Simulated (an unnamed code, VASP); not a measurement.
Two plane-wave programs on K

```xyz
1
Lattice="3.9548 0.0000 0.0000 0.0000 4.3104 0.0000 0.0000 0.0000 4.3104" Properties=species:S:1:pos:R:3 pbc="T T T"
K     0.0000    0.0000    0.0000
```

Change from the starting cell: normal strain along x -0.0825, normal strain along z +0.0000.

Alike in both runs: task single point; functional r2SCAN; k mesh 10 × 10 × 10; occupations gaussian, width 0.15 eV; no spin polarisation.

|  | VASP | unnamed code |
| --- | --- | --- |
| version | VASP 6.6.1 | unnamed code |
| potentials or method | VASP PAW PBE potentials, release 64 (K_sv) | scalar-relativistic, plane waves, PAW |
| plane-wave cutoff (eV) | 520 | 500 |
| valence electrons in the cell | 9 | 9 |

```csv
,VASP,unnamed code,unnamed code less VASP
gap on the k mesh at the Fermi level (eV),none,none,-
pressure (GPa),0.3,0.3,+0.01
"traceless stress, the component that is largest in VASP (GPa)",0.73,0.73,-0.005
```

VASP's potentials were made for PBE, not for r2SCAN. A gap of «none» marks a metal or a gap that the smearing closes. With one functional, cell and mesh, what is left measures potentials, basis and numerics.

Run times:

|  | VASP | unnamed code |
| --- | --- | --- |
| wall time | not given | 2.5 s |
| run on | 1 core | 1 thread |
| processor | Intel Xeon 6975P-C (Granite Rapids) | AMD EPYC 9R45 (Zen 5) |
| launch command | `mpirun -np 1 vasp_std > vasp.out` | `dft run input.yaml --threads 1 --pin off --max-ram 2048MiB --backend cpu --events-out ev --progress --plain --runs-dir out` |

Each time is that of a single run on a shared host, so it is rough. A run may also have computed things that aren't shown. The unnamed code was a development build.
